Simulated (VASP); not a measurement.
# LaH3 (I4/mmm) in VASP: further runs

Runs on LaH3. Level: r2SCAN+D3(BJ). Tasks: single point.

All numbers are computed with VASP 6.6.1; they aren't measurements. Logs are shortened: lines on timing, memory, paths and dates and some standing lists are left out, and cuts for length are marked.

### 1 The cell of the first run

The structure is tetragonal, space group I4/mmm (No. 139). Conventional cell: a = 3.852 Å, b = 3.852 Å, c = 5.536 Å, α = 90.00°, β = 90.00°, γ = 90.00°. Within 3.1 Å of H (site symmetry -4m2) lie 10 H at 2.37 to 2.77 Å and 4 La at 2.37 Å. H (site symmetry 4/mmm) has 8 H at 2.37 Å and 6 La at 2.72 to 2.77 Å within 3.1 Å. La (site symmetry 4/mmm) has 14 H at 2.37 to 2.77 Å within 3.1 Å.

### 2 Single point, r2SCAN+D3(BJ) (volume scaled by 0.96)

POSCAR

```
LaH3
1.0
   -1.9259655264      1.9259655264      2.7679727917
    1.9259655264     -1.9259655264      2.7679727917
    1.9259655264      1.9259655264     -2.7679727917
H La
3 1
Direct
    0.7500000000      0.2500000000      0.5000000000
    0.2500000000      0.7500000000      0.5000000000
    0.5000000000      0.5000000000      0.0000000000
    0.0000000000      0.0000000000      0.0000000000
```

INCAR.step1

```
PREC = Accurate
ENCUT = 520
ISMEAR = 0
SIGMA = 0.05
LREAL = False
LASPH = True
NELM = 60
NBANDS = 15
GGA = PE
ALGO = Normal
EDIFF = 1E-4
LWAVE = True
LCHARG = False
```

INCAR.step2

```
PREC = Accurate
ENCUT = 520
EDIFF = 1E-7
ISMEAR = 0
SIGMA = 0.05
LREAL = False
LASPH = True
NELM = 60
ALGO = Normal
ISIF = 2
LWAVE = False
LCHARG = False
METAGGA = R2SCAN
LMIXTAU = True
IVDW = 12
VDW_S6 = 1.0
VDW_S8 = 0.78981345
VDW_A1 = 0.49484001
VDW_A2 = 5.73083694
NBANDS = 15
ISTART = 1
```

KPOINTS

```
Automatic mesh
0
Gamma
  8 8 8
```

Potentials or basis: VASP PAW PBE potentials, release 64 (H, La).

Command:

```bash
cat potpaw_PBE.64/H/POTCAR potpaw_PBE.64/La/POTCAR > POTCAR
cp INCAR.step1 INCAR
mpirun -np 1 vasp_std > vasp.out
cp INCAR.step2 INCAR
mpirun -np 1 vasp_std > vasp.out
```

OUTCAR:

```text
PREC = Accurate
   ENCUT = 520
   EDIFF = 1E-7
   ISMEAR = 0
   LREAL = False
   LASPH = True
   NELM = 60
   ISIF = 2
   METAGGA = R2SCAN
   IVDW = 12
   ISTART = 1
 IVDW          = 12

 ion  position               nearest neighbor table
   1  0.750  0.250  0.500-
   2  0.250  0.750  0.500-
   3  0.500  0.500  0.000-
   4  0.000  0.000  0.000-

  LATTYP: Found a body centered tetragonal cell.
 ALAT       =     3.8519310528
 C/A-ratio  =     1.4371870907

  Lattice vectors:

 A1 = (  -1.9259655264,   1.9259655264,   2.7679727917)
 A2 = (   1.9259655264,  -1.9259655264,   2.7679727917)
 A3 = (   1.9259655264,   1.9259655264,  -2.7679727917)

Analysis of symmetry for initial positions (statically):
=====================================================================
 Subroutine PRICEL returns:
 Original cell was already a primitive cell.

 Routine SETGRP: Setting up the symmetry group for a
 body centered tetragonal supercell.

 Subroutine GETGRP returns: Found 16 space group operations
 (whereof 16 operations were pure point group operations)
 out of a pool of 16 trial point group operations.

The static configuration has the point symmetry D_4h.

Analysis of symmetry for dynamics (positions and initial velocities):
=====================================================================
 Subroutine PRICEL returns:
 Original cell was already a primitive cell.

 Routine SETGRP: Setting up the symmetry group for a
 body centered tetragonal supercell.

 Subroutine GETGRP returns: Found 16 space group operations
 (whereof 16 operations were pure point group operations)
 out of a pool of 16 trial point group operations.

The dynamic configuration has the point symmetry D_4h.

 Subroutine INISYM returns: Found 16 space group operations
 (whereof 16 operations are pure point group operations),
 and found     1 'primitive' translations

----------------------------------------------------------------------------------------

                                     Primitive cell

  volume of cell :      41.0694

  direct lattice vectors                    reciprocal lattice vectors
    -1.925965526  1.925965526  2.767972792     0.000000000  0.259610047  0.180637614
     1.925965526 -1.925965526  2.767972792     0.259610047  0.000000000  0.180637614
     1.925965526  1.925965526 -2.767972792     0.259610047  0.259610047  0.000000000

  length of vectors
     3.883343893  3.883343893  3.883343893     0.316270966  0.316270966  0.367144049

  position of ions in fractional coordinates (direct lattice)
     0.750000000  0.250000000  0.500000000
     0.250000000  0.750000000  0.500000000
     0.500000000  0.500000000  0.000000000
     0.000000000  0.000000000  0.000000000

  ion indices of the primitive-cell ions
   primitive index   ion index
                 1           1
                 2           2
                 3           3
                 4           4

----------------------------------------------------------------------------------------

 KPOINTS: Automatic mesh

Automatic generation of k-mesh.
 Grid dimensions read from file:
 generate k-points for:    8    8    8

 Generating k-lattice:

  Cartesian coordinates                     Fractional coordinates (reciprocal lattice)
     0.000000000  0.032451256  0.022579702     0.125000000  0.000000000  0.000000000
     0.032451256  0.000000000  0.022579702     0.000000000  0.125000000  0.000000000
     0.032451256  0.032451256  0.000000000     0.000000000  0.000000000  0.125000000

  Length of vectors
     0.039533871  0.039533871  0.045893006

  Shift w.r.t. Gamma in fractional coordinates (k-lattice)
     0.000000000  0.000000000  0.000000000

 Subroutine IBZKPT returns following result:
 ===========================================

 Found     59 irreducible k-points:

 Following reciprocal coordinates:
            Coordinates               Weight
  0.000000  0.000000  0.000000      1.000000
  0.125000  0.000000 -0.000000      8.000000
  0.250000  0.000000 -0.000000      8.000000
  0.375000  0.000000 -0.000000      8.000000
  0.500000  0.000000 -0.000000      4.000000
  0.125000  0.125000 -0.000000      8.000000
[... 16 lines left out ...]
  0.250000  0.125000  0.125000     16.000000
  0.375000  0.125000  0.125000      8.000000
 [... further k-points ...]
   k-points           NKPTS =     59   k-points in BZ     NKDIM =     59   number of bands    NBANDS=     15
   number of dos      NEDOS =    301   number of ions     NIONS =      4
   total plane-waves  NPLWV =  27000
   dimension x,y,z NGX =    30 NGY =   30 NGZ =   30
   dimension x,y,z NGXF=    60 NGYF=   60 NGZF=   60
   ions per type =               3   1
   NGX,Y,Z   is equivalent  to a cutoff of  12.84, 12.84, 12.84 a.u.
   NGXF,Y,Z  is equivalent  to a cutoff of  25.69, 25.69, 25.69 a.u.
 SYSTEM =  unknown system
   PREC   = accura    normal or accurate (medium, high low for compatibility)
   ISTART =      1    job   : 0-new  1-cont  2-samecut
   ICHARG =      0    charge: 1-file 2-atom 10-const
   ISPIN  =      1    spin polarized calculation?
   LNONCOLLINEAR =      F non collinear calculations
   LSORBIT =      F    spin-orbit coupling
   LASPH  =      T    aspherical Exc in radial PAW
   ENCUT  =  520.0 eV  38.22 Ry    6.18 a.u.   7.22  7.22  7.22*2*pi/ulx,y,z
   NELM   =     60;   NELMIN=  2; NELMDL=  0     # of ELM steps
   EDIFF  = 0.1E-06   stopping-criterion for ELM
   LREAL  =      F    real-space projection
   EDIFFG = 0.1E-05   stopping-criterion for IOM
   NSW    =      0    number of steps for IOM
   IBRION =     -1    ionic relax: 0-MD 1-quasi-New 2-CG
   NFREE  =      0    steps in history (QN), initial steepest desc. (CG)
   ISIF   =      2    stress and relaxation
   ISYM   =      2    0-nonsym 1-usesym 2-fastsym
   POTIM  = 0.5000    time-step for ionic-motion
   TEBEG  =    0.0;   TEEND  =   0.0 temperature during run
   PSTRESS=    0.0 pullay stress
   NELECT =      14.0000    total number of electrons
   NUPDOWN=      -1.0000    fix difference up-down
   EMIN   =  10.00;   EMAX   =-10.00  energy-range for DOS
   EFERMI =   0.00;   METHOD = LEGACY
   ISMEAR =     0;   SIGMA  =   0.05  broadening in eV -4-tet -1-fermi 0-gaus
   EFERMI_NEDOS =   21; number of points for ismear=-14 and -15
   IALGO  =     38    algorithm
   IMIX   =      4    mixing-type and parameters
     AMIX     =   0.40;   BMIX     =  1.00
     AMIX_MAG =   1.60;   BMIX_MAG =  1.00
  volume/ion in A,a.u.               =      10.27        69.29
  Fermi-wavevector in a.u.,A,eV,Ry     =   1.143610  2.161109 17.794292  1.307844
  Thomas-Fermi vector in A             =   2.280305
   LORBIT       =      0    0 simple, 1 ext, 2 COOP (PROOUT), +10 PAW based schemes
   METAGGA = R2SCAN    functional components
   LHFCALC =     F    Hartree Fock is set to
   AEXX    =    0.0000 exact exchange contribution
   IVDW    =    12    specifies the selected vdW correction
   LEPSILON=     F    determine dielectric tensor
   LRPA    =     F    only Hartree local field effects (RPA)
 non-spin polarized calculation
 Gauss-broadening in eV      SIGMA  =   0.05
  energy-cutoff  :      520.00
  volume of cell :       41.07
 maximum number of plane-waves:      1118
 NGX is ok and might be reduce to    30
   NGX = 15   NGY = 15   NGZ = 15

 number of electron      14.0000000 magnetization

 Free energy of the ion-electron system (eV)
  ---------------------------------------------------
  ext. energy  EPLUGINS =         0.00000000
  ---------------------------------------------------
  free energy    TOTEN  =       -42.82069274 eV

  energy without entropy =      -42.82050008  energy(sigma->0) =      -42.82059641

 E-fermi :   8.5796     XC(G=0): -10.7456

 val. band max:        7.8354095142   @ k =   0.1250   0.0000  -0.0000
 cond. band min:       8.6036868528   @ k =   0.0000   0.0000   0.0000
 fundamental gap:      0.7682773386
 Fermi energy:         8.5796260133

 k-point     1 :       0.0000    0.0000    0.0000
  band No.  band energies     occupation
      1     -26.2072      2.00000
      2      -8.9333      2.00000
      3      -8.9263      2.00000
      4      -8.9263      2.00000
      5      -0.2011      2.00000
      6       4.8586      2.00000
      7       8.6037      0.49616
      8       8.7643      0.00000
      9       8.8789      0.00000
     10       8.8789      0.00000
     11       9.9594      0.00000
     12       9.9955      0.00000
     13       9.9955      0.00000
     14      10.7007      0.00000
     15      10.7045      0.00000

 k-point     2 :       0.1250    0.0000   -0.0000
  band No.  band energies     occupation
      1     -26.1837      2.00000
      2      -9.1627      2.00000
      3      -8.9543      2.00000
      4      -8.9460      2.00000
      5       0.2181      2.00000
      6       4.3640      2.00000
      7       7.8354      2.00000
      8       8.9164      0.00000
      9       9.0030      0.00000
     10       9.5497      0.00000
     11       9.9289      0.00000
     12       9.9574      0.00000
     13      10.4682      0.00000
     14      10.6814      0.00000
     15      10.6918      0.00000
[... 365 lines left out ...]
      3      -9.4062      2.00000
      4      -9.1438      2.00000
      5       2.5324      2.00000
      6       3.3445      2.00000
      7       4.5386      2.00000
      8       9.3579      0.00000
      9       9.9013      0.00000
     10      10.1124      0.00000
     11      10.2325      0.00000
     12      10.4789      0.00000
     13      10.4957      0.00000
     14      10.6007      0.00000
     15      11.0041      0.00000

 k-point    24 :       0.3750    0.1250    0.1250
  band No.  band energies     occupation
      1     -26.0147      2.00000
      2     -10.1095      2.00000
      3      -9.4586      2.00000
      4      -9.1793      2.00000
      5       2.6293      2.00000
      6       3.5680      2.00000
      7       4.3159      2.00000
      8       9.2504      0.00000
      9       9.9321      0.00000
     10      10.1241      0.00000
     11      10.2032      0.00000
     12      10.5059      0.00000
     13      10.5432      0.00000
     14      10.5448      0.00000
     15      10.9491      0.00000

 [... further k-points ...]

------------------------ aborting loop because EDIFF is reached ----------------------------------------

 Edisp (eV)   -0.35075

 E8    (eV) :    -0.1294

  FORCE on cell =-STRESS in cart. coord.  units (eV):
  Direction    XX          YY          ZZ          XY          YZ          ZX
  --------------------------------------------------------------------------------------
  -------------------------------------------------------------------------------------
  Total       0.73963     0.73963     0.70800     0.00000     0.00000     0.00000
  in kB      28.85418    28.85418    27.62005     0.00000     0.00000     0.00000
  external pressure =       28.44 kB  Pullay stress =        0.00 kB

 VOLUME and BASIS-vectors are now :
 -----------------------------------------------------------------------------
  energy-cutoff  :      520.00
  volume of cell :       41.07
      direct lattice vectors                 reciprocal lattice vectors
    -1.925965526  1.925965526  2.767972792     0.000000000  0.259610047  0.180637614
     1.925965526 -1.925965526  2.767972792     0.259610047  0.000000000  0.180637614
     1.925965526  1.925965526 -2.767972792     0.259610047  0.259610047  0.000000000

 POSITION                                       TOTAL-FORCE (eV/Angst)
 -----------------------------------------------------------------------------------
     -0.00000      1.92597      1.38399         0.000000     -0.000000      0.000000
      1.92597     -0.00000      1.38399         0.000000      0.000000     -0.000000
      0.00000      0.00000      2.76797        -0.000000     -0.000000     -0.000000
      0.00000      0.00000      0.00000        -0.000000     -0.000000     -0.000000
 -----------------------------------------------------------------------------------
    total drift:                               -0.000000      0.000000      0.000000

  FREE ENERGIE OF THE ION-ELECTRON SYSTEM (eV)
  ---------------------------------------------------
  free  energy   TOTEN  =       -43.1714418305 eV

  energy  without entropy=      -43.1712491649  energy(sigma->0) =      -43.17134550
```

Wall time 96 s (1 thread of Intel Xeon 6975P-C (Granite Rapids), shared host); peak memory 0.21 GiB.

What came out:

```yaml
Free_energy: -43.1714 eV
Pressure: 2.8 GPa
Dispersion_energy_per_atom: -0.088 eV
```

Caveat: three body term missing; the PAW data sets were made with another functional, which shifts forces and pressure a little; spin-orbit coupling is left out, which moves the levels of the heavy elements; pairwise dispersion overbinds metals, which lowers pressure and volume.

### 3 Single point, r2SCAN+D3(BJ) (volume scaled by 0.96)

POSCAR is that of step 2.

INCAR.step1

```
SYSTEM = LaH3
PREC = Accurate
ENCUT = 520
ISMEAR = 0
SIGMA = 0.05
LREAL = .False.
LASPH = .True.
NELM = 80
NBANDS = 15
GGA = PE
ALGO = Normal
EDIFF = 1E-4
LWAVE = .True.
LCHARG = .False.
```

INCAR.step2

```
SYSTEM = LaH3
PREC = Accurate
ENCUT = 520
EDIFF = 1E-6
ISMEAR = 0
SIGMA = 0.05
LREAL = .False.
LASPH = .True.
NELM = 80
ALGO = Normal
ISIF = 2
LWAVE = .False.
LCHARG = .False.
METAGGA = R2SCAN
LMIXTAU = .True.
IVDW = 12
VDW_S6 = 1.0
VDW_S8 = 0.78981345
VDW_A1 = 0.49484001
VDW_A2 = 5.73083694
NBANDS = 15
ISTART = 1
```

KPOINTS

```
regular mesh
0
Gamma
  8 8 8
  0 0 0
```

Potentials or basis: VASP PAW PBE potentials, release 64 (H, La).

Command:

```bash
cat potpaw_PBE.64/H/POTCAR potpaw_PBE.64/La/POTCAR > POTCAR
cp INCAR.step1 INCAR
mpirun -np 1 vasp_std > vasp.out
cp INCAR.step2 INCAR
mpirun -np 1 vasp_std > vasp.out
```

OUTCAR:

```text
SYSTEM = LaH3
   PREC = Accurate
   ENCUT = 520
   EDIFF = 1E-6
   ISMEAR = 0
   LREAL = .False.
   LASPH = .True.
   NELM = 80
   ISIF = 2
   METAGGA = R2SCAN
   IVDW = 12
   ISTART = 1
 IVDW          = 12

 ion  position               nearest neighbor table
   1  0.750  0.250  0.500-
   2  0.250  0.750  0.500-
   3  0.500  0.500  0.000-
   4  0.000  0.000  0.000-

  LATTYP: Found a body centered tetragonal cell.
 ALAT       =     3.8519310528
 C/A-ratio  =     1.4371870907

  Lattice vectors:

 A1 = (  -1.9259655264,   1.9259655264,   2.7679727917)
 A2 = (   1.9259655264,  -1.9259655264,   2.7679727917)
 A3 = (   1.9259655264,   1.9259655264,  -2.7679727917)

Analysis of symmetry for initial positions (statically):
=====================================================================
 Subroutine PRICEL returns:
 Original cell was already a primitive cell.

 Routine SETGRP: Setting up the symmetry group for a
 body centered tetragonal supercell.

 Subroutine GETGRP returns: Found 16 space group operations
 (whereof 16 operations were pure point group operations)
 out of a pool of 16 trial point group operations.
[... 186 lines left out ...]
     10       8.8789      0.00000
     11       9.9594      0.00000
     12       9.9955      0.00000
     13       9.9955      0.00000
     14      10.7007      0.00000
[... 401 lines left out ...]
      2     -10.1095      2.00000
      3      -9.4586      2.00000
      4      -9.1793      2.00000
      5       2.6293      2.00000
      6       3.5680      2.00000
      7       4.3159      2.00000
      8       9.2504      0.00000
      9       9.9321      0.00000
     10      10.1241      0.00000
     11      10.2032      0.00000
     12      10.5059      0.00000
     13      10.5432      0.00000
     14      10.5448      0.00000
     15      10.9491      0.00000

 [... further k-points ...]

------------------------ aborting loop because EDIFF is reached ----------------------------------------

 Edisp (eV)   -0.35075

 E8    (eV) :    -0.1294

  FORCE on cell =-STRESS in cart. coord.  units (eV):
  Direction    XX          YY          ZZ          XY          YZ          ZX
  --------------------------------------------------------------------------------------
  -------------------------------------------------------------------------------------
  Total       0.74009     0.74009     0.70839     0.00000     0.00000     0.00000
  in kB      28.87200    28.87200    27.63528     0.00000     0.00000     0.00000
  external pressure =       28.46 kB  Pullay stress =        0.00 kB

 VOLUME and BASIS-vectors are now :
 -----------------------------------------------------------------------------
  energy-cutoff  :      520.00
  volume of cell :       41.07
      direct lattice vectors                 reciprocal lattice vectors
    -1.925965526  1.925965526  2.767972792     0.000000000  0.259610047  0.180637614
     1.925965526 -1.925965526  2.767972792     0.259610047  0.000000000  0.180637614
     1.925965526  1.925965526 -2.767972792     0.259610047  0.259610047  0.000000000

 POSITION                                       TOTAL-FORCE (eV/Angst)
 -----------------------------------------------------------------------------------
     -0.00000      1.92597      1.38399        -0.000000      0.000000      0.000000
      1.92597     -0.00000      1.38399         0.000000     -0.000000     -0.000000
      0.00000      0.00000      2.76797         0.000000      0.000000     -0.000000
      0.00000      0.00000      0.00000         0.000000      0.000000     -0.000000
 -----------------------------------------------------------------------------------
    total drift:                               -0.000000      0.000000     -0.000000

  FREE ENERGIE OF THE ION-ELECTRON SYSTEM (eV)
  ---------------------------------------------------
  free  energy   TOTEN  =       -43.1714418057 eV

  energy  without entropy=      -43.1712491404  energy(sigma->0) =      -43.17134547
```

OUTCAR.step1:

```text
SYSTEM = LaH3
   PREC = Accurate
   ENCUT = 520
   ISMEAR = 0
   LREAL = .False.
   LASPH = .True.
   NELM = 80
[... 661 lines left out ...]
      1.92597     -0.00000      1.38399        -0.000000      0.000000     -0.000000
      0.00000      0.00000      2.76797         0.000000      0.000000      0.000000
      0.00000      0.00000      0.00000         0.000000      0.000000      0.000000
 -----------------------------------------------------------------------------------
    total drift:                                0.000000      0.000000      0.000000

  FREE ENERGIE OF THE ION-ELECTRON SYSTEM (eV)
  ---------------------------------------------------
  free  energy   TOTEN  =       -17.3120422969 eV

  energy  without entropy=      -17.3118666245  energy(sigma->0) =      -17.31195446
```

It took 96 s on 1 thread of Intel Xeon 6975P-C (Granite Rapids), shared host; peak memory 0.21 GiB.

What came out:

- Free energy: -43.1714 eV
- Pressure: 2.8 GPa
- Dispersion energy per atom: -0.088 eV

Levels at points of the mesh, in eV from the Fermi level:
```tsv
k point	band 5	band 6	band 7	band 8	band 9	band 10
(0.00, 0.00, 0.00)	-8.78	-3.72	0.02	0.18	0.30	0.30
(0.50, 0.00, 0.00)	-6.79	-4.56	-2.74	0.03	0.18	1.54
(0.50, 0.50, 0.00)	-6.49	-6.14	-3.53	1.51	1.54	1.66
(0.50, 0.50, 0.50)	-6.39	-6.13	-3.60	1.53	1.53	1.69
```

Caveat: three body term missing; the PAW data sets were made with another functional, which shifts forces and pressure a little; spin-orbit coupling is left out, which moves the levels of the heavy elements; pairwise dispersion overbinds metals, which lowers pressure and volume.
